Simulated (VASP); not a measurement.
YMg3: single point with LDA

YMg3:

```
Y Mg
1.0
     0.00000    3.57875    3.57875
     3.57875    0.00000    3.57875
     3.57875    3.57875    0.00000
Y Mg
1 3
Direct
  0.00000 0.00000 0.00000
  0.50000 0.50000 0.50000
  0.25000 0.25000 0.25000
  0.75000 0.75000 0.75000
```

```yaml
Program: VASP 6.6.1
Task: single point
Functional: LDA
Potentials_or_basis: VASP PAW LDA potentials, release 64 (Y_sv, Mg)
Cutoff: 600 eV
k_mesh: 5 × 5 × 5
Occupations: gaussian, width 0.1 eV
Spin: no spin polarisation
Dipole_correction: no
Further_INCAR_settings: ALGO = Normal; EDIFF = 1e-06; NBANDS = 16
```

* Pressure: -0.4 GPa
* Band gap on the k mesh: zero (an odd number of electrons rules out a gap without spin polarisation)

Levels at points of the mesh, in eV from the Fermi level:
| k point | band 5 | band 6 | band 7 | band 8 | band 9 | band 10 | band 11 | band 12 |
| --- | --- | --- | --- | --- | --- | --- | --- | --- |
| (0.00, 0.00, 0.00) | -6.49 | -0.67 | -0.67 | -0.67 | 0.87 | 0.87 | 2.12 | 2.12 |

It took 19 s on 1 thread of Intel(R) Xeon(R) Platinum 8375C CPU @ 2.90GHz (Ice Lake) (shared host), peak memory 0.21 GiB.
